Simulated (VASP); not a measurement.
The system is Al5P2.

```
Al P
1.0
     3.61237    0.00000    0.00000
    -1.80618    3.12840    0.00000
     0.00000    0.00000   11.96079
Al P
5 2
Direct
  0.00000 0.00000 0.89056
  0.33333 0.66667 0.65552
  0.00000 0.00000 0.10944
  0.66667 0.33333 0.34448
  0.00000 0.00000 0.50000
  0.66667 0.33333 0.78691
  0.33333 0.66667 0.21309
```

| Item | Value |
| --- | --- |
| Program | VASP 6.6.1 |
| Task | relaxation of cell and atoms |
| Functional | PBE |
| Potentials or basis | VASP PAW PBE potentials, release 64 (Al, P) |
| Cutoff | 600 eV |
| k mesh | 12 × 12 × 4 |
| Occupations | gaussian, width 0.1 eV |
| Spin | no spin polarisation |

At the start: pressure -0.5 GPa; volume 19.31 Å³/atom.

Task: How do energy, volume and symmetry change on relaxing?

Result: Over 10 steps the energy falls by 3.0 meV/atom and the volume is 19.04 Å³/atom (-1.4 %); space group P-3m1 (No. 164, to 0.1 Å) before and after.

Step by step:
```csv
step,energy change (eV),largest force (eV/Å),pressure (GPa),volume (Å³)
1,0.0000,0.1475,-0.47,135.17
2,-0.0117,0.1103,-0.08,134.05
3,-0.0165,0.1166,0.35,132.84
4,-0.0191,0.1010,-0.15,133.53
5,-0.0191,0.0996,-0.20,133.61
6,-0.0206,0.0390,-0.08,133.39
7,-0.0209,0.0346,0.00,133.23
8,-0.0211,0.0214,0.01,133.20
9,-0.0211,0.0184,0.03,133.16
10,-0.0212,0.0099,-0.03,133.26
```

Final structure:
```yaml
crystal:
  lattice:
    - [3.56180, 0.00000, 0.00000]
    - [-1.78090, 3.08461, 0.00000]
    - [0.00000, 0.00000, 12.12945]
  atoms:
    - { symbol: Al, position: [0.00000, 0.00000, 0.89287] }
    - { symbol: Al, position: [0.33333, 0.66667, 0.65859] }
    - { symbol: Al, position: [0.00000, 0.00000, 0.10713] }
    - { symbol: Al, position: [0.66667, 0.33333, 0.34141] }
    - { symbol: Al, position: [0.00000, 0.00000, 0.50000] }
    - { symbol: P, position: [0.66667, 0.33333, 0.78686] }
    - { symbol: P, position: [0.33333, 0.66667, 0.21314] }
```

Run time: the PBE cell relaxation behind this (7 atoms in its input) took 25 min (wall time) on one MPI rank of Intel Xeon 8259CL. Launch command: `mpirun -np 1 vasp_std > vasp.out`. The host was shared with other jobs, which can slow a run.
